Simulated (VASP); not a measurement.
Crystal: LaF2.

```
La F
1.0
     3.69025    0.00000    0.00000
    -1.84512    3.19585    0.00000
     0.00000    0.00000    5.86942
La F
1 2
Direct
  0.00000 0.00000 0.00000
  0.33333 0.66667 0.23105
  0.66667 0.33333 0.76895
```

* Program: VASP 6.6.1
* Task: relaxation of shape and atoms at fixed volume
* Functional: PBE
* Potentials or basis: VASP PAW PBE potentials, release 64 (La, F)
* Cutoff: 600 eV
* k mesh: 10 × 10 × 6
* Occupations: gaussian, width 0.05 eV
* Spin: no spin polarisation

At the start: pressure -2.0 GPa; volume 23.07 Å³/atom.

Task: How do energy, volume and symmetry change on relaxing?

Result: Over 6 steps the energy falls by 3.6 meV/atom; space group P-3m1 (No. 164, to 0.1 Å) before and after.

The path:
```tsv
step	energy change (eV)	largest force (eV/Å)	pressure (GPa)	volume (Å³)
1	0.0000	0.2118	-1.99	69.22
2	-0.0042	0.1540	-1.61	69.22
3	-0.0095	0.0291	-0.45	69.22
4	-0.0095	0.0235	-0.51	69.22
5	-0.0102	0.0166	-0.43	69.22
6	-0.0107	0.0009	-0.28	69.22
```

Final structure:
```
La F
1.0
     3.65012    0.00000    0.00000
    -1.82506    3.16110    0.00000
     0.00000    0.00000    5.99918
La F
1 2
Direct
  0.00000 0.00000 0.00000
  0.33333 0.66667 0.22424
  0.66667 0.33333 0.77576
```

Caveat: an odd number of electrons without spin polarisation forces a metal; a magnetic or distorted state may lie lower.

Run time: the PBE cell relaxation behind this (3 atoms in its input) took 3.4 min on one MPI rank of Intel Xeon 6975P-C (Granite Rapids). Command: `mpirun -np 1 vasp_std > vasp.out`. The host was shared, so the time is rough.
